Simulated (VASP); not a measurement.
# TaSi6: single point with PBE

TaSi6:

```
CELL_PARAMETERS angstrom
4.63228 -0.43783 0.26065
1.57213 4.39269 -0.08981
0.65811 0.92645 5.35909
ATOMIC_POSITIONS crystal
Ta 0.00000 0.00000 0.00000
Si 0.18537 0.50571 0.79481
Si 0.54657 0.93001 0.74806
Si 0.73521 0.40229 0.65522
Si 0.26479 0.59771 0.34478
Si 0.45343 0.06999 0.25194
Si 0.81463 0.49429 0.20519
```

| Property | Result |
| --- | --- |
| Program | VASP 6.6.1 |
| Task | single point |
| Functional | PBE |
| Potentials or basis | VASP PAW PBE potentials, release 64 (Ta_pv, Si) |
| Cutoff | 520 eV |
| k mesh | 4 × 4 × 4 |
| Occupations | gaussian, width 0.1 eV |
| Spin | no spin polarisation |
| Dipole correction | no |
| Further INCAR settings | ALGO = Normal; EDIFF = 1e-06; NBANDS = 26 |

* Pressure: 0.1 GPa
* Largest force: 0.012 eV/Å
* Band gap on the k mesh: zero (an odd number of electrons rules out a gap without spin polarisation)

Forces on the atoms (eV/Å):
```
Ta   0.000  0.000  0.000
Si  -0.004 -0.001 -0.012
Si   0.009 -0.003 -0.008
Si  -0.005  0.009 -0.007
Si   0.005 -0.009  0.007
Si  -0.009  0.003  0.008
Si   0.004  0.001  0.012
```

Stress tensor (GPa, compression positive):
```
 0.12 -0.21  0.08
-0.21  0.15 -0.09
 0.08 -0.09  0.01
```

Levels at points of the mesh, in eV from the Fermi level:
```tsv
k point	band 13	band 14	band 15	band 16	band 17	band 18	band 19	band 20	band 21	band 22
(0.00, 0.00, 0.00)	-3.18	-2.16	-2.01	-1.88	-1.69	-0.85	0.55	1.25	1.53	3.26
(0.50, 0.00, 0.00)	-3.08	-2.54	-1.78	-1.60	0.10	0.54	0.92	1.72	1.99	2.90
(0.00, 0.50, 0.00)	-2.49	-2.41	-1.85	-1.54	-0.99	0.45	1.63	1.82	2.70	3.37
(0.50, 0.50, 0.00)	-2.90	-1.83	-1.62	-1.15	0.91	1.30	1.32	2.27	2.74	3.19
(0.00, 0.00, 0.50)	-2.89	-2.30	-1.80	-1.70	-1.35	-1.30	-0.55	1.81	2.10	2.27
(0.50, 0.00, 0.50)	-2.14	-1.62	-0.83	-0.82	-0.28	-0.14	-0.02	1.17	1.29	3.04
(0.00, 0.50, 0.50)	-2.32	-2.09	-1.23	-0.94	-0.64	0.06	0.71	1.01	2.17	3.12
(0.50, 0.50, 0.50)	-2.00	-1.46	-1.11	-0.19	0.49	1.07	1.52	2.48	2.62	2.76
```

Wall time 74 s on 1 thread of Intel(R) Xeon(R) Platinum 8488C (Sapphire Rapids), on a shared host, peak memory 0.27 GiB.

Caveat: spin-orbit coupling is left out, which moves the levels of the heavy elements; an odd number of electrons without spin polarisation forces a metal; a magnetic or distorted state may lie lower.
